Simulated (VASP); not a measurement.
Wanted: the native input for a VASP 6.6.1 run.

| Quantity | Value |
| --- | --- |
| Task | single point |
| Functional | PBE |
| Dispersion | D3(BJ) |
| Potentials or basis | VASP PAW PBE potentials, release 64 (Zr_sv, Se) |
| Cutoff | 400 eV |
| k mesh | 9 × 9 × 1 |
| Occupations | gaussian, width 0.02 eV |
| Spin | no spin polarisation |
| Dipole correction | yes |
| Further INCAR settings | ALGO = Normal; EDIFF = 1e-06; NBANDS = 19; NELMDL = -8 |

The structure of ZrSe2 lies in POSCAR:

```
ZrSe2
1.0
    3.5180000000      0.0000000000      0.0000000000
   -1.7590000000      3.0466773705      0.0000000000
    0.0000000000      0.0000000000     32.0000000000
Zr Se
1 2
Direct
    0.0000000000      0.0000000000      0.5000000000
    0.3333333333      0.6666666667      0.5542812500
    0.3333333333      0.6666666667      0.4457187500
```

One way to write it, as run:

INCAR

```
PREC = Accurate
ENCUT = 400
EDIFF = 1E-6
ISMEAR = 0
SIGMA = 0.02
LREAL = F
LASPH = T
NELM = 120
ALGO = Normal
ISIF = 2
LWAVE = F
LCHARG = T
LDIPOL = T
IDIPOL = 3
DIPOL = 0.5 0.5 0.500
GGA = PE
IVDW = 12
LELF = T
LVHAR = T
LVACPOTAV = T
NBANDS = 19
GGA_COMPAT = F
NELMDL = -8
```

KPOINTS

```
regular mesh
0
Gamma
  9 9 1
```

Potentials or basis: VASP PAW PBE potentials, release 64 (Zr_sv, Se).

Launch:

```sh
$ cat potpaw_PBE.64/Zr_sv/POTCAR potpaw_PBE.64/Se/POTCAR > POTCAR
$ mpirun -np 1 vasp_std > vasp.out
```

It gave:

```json
{
 "Largest force": "0.006 eV/Å",
 "Band gap on the k mesh": "0.58 eV (least direct gap 0.74 eV)",
 "Dispersion energy per atom": "-0.302 eV"
}
```

Caveat: semilocal functionals underestimate gaps, and a narrow one can read as zero.

Wall time 87 s on 1 thread of Intel(R) Xeon(R) Processor (Emerald Rapids), with other jobs on the host, peak memory 0.37 GiB.
